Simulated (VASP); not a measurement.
Set up this calculation in VASP 6.6.1, as the native input.

```yaml
Task: single point
Functional: LDA
Potentials_or_basis: VASP PAW LDA potentials, release 64 (Ca_sv, O)
Cutoff: 600 eV
k_mesh: 8 × 8 × 6
Occupations: gaussian, width 0.02 eV
Spin: no spin polarisation
Dipole_correction: no
Further_INCAR_settings: ALGO = Normal; EDIFF = 1e-06; NBANDS = 24
```

The structure of CaO lies in POSCAR:

```
CaO
1.0
    3.3286108764      0.0000000000      0.0000000000
    0.0000000000      3.3286108764      0.0000000000
    0.0000000000      0.0000000000      4.7073666649
Ca O
2 2
Direct
    0.0000000000      0.0000000000      0.0000000000
    0.5000000000      0.5000000000      0.5000000000
    0.5000000000      0.5000000000      0.0000000000
    0.0000000000      0.0000000000      0.5000000000
```

These files were run (other wordings do the same):

INCAR

```
SYSTEM = CaO
PREC = Accurate ; ENCUT = 600
EDIFF = 1E-6 ; ISMEAR = 0
SIGMA = 0.02 ; LREAL = .False.
LASPH = .True. ; NELM = 120
ALGO = Normal ; ISIF = 2
LWAVE = .False. ; LCHARG = .True.
GGA = CA ; LELF = .True.
LVHAR = .True. ; NBANDS = 24
GGA_COMPAT = .False.
```

KPOINTS

```
Automatic mesh
0
Gamma
  8 8 6
  0 0 0
```

Potentials or basis: VASP PAW LDA potentials, release 64 (Ca_sv, O).

Run with:

```bash
$ cat potpaw_LDA.64/Ca_sv/POTCAR potpaw_LDA.64/O/POTCAR > POTCAR
$ mpirun -np 1 vasp_std > vasp.out
```

Results of the run:

| Quantity | Value |
| --- | --- |
| Pressure | 0.9 GPa |
| Band gap on the k mesh | 3.42 eV |

Run time: 83 s on 1 thread of Intel Xeon 8481C, on a shared host, peak memory 0.21 GiB.
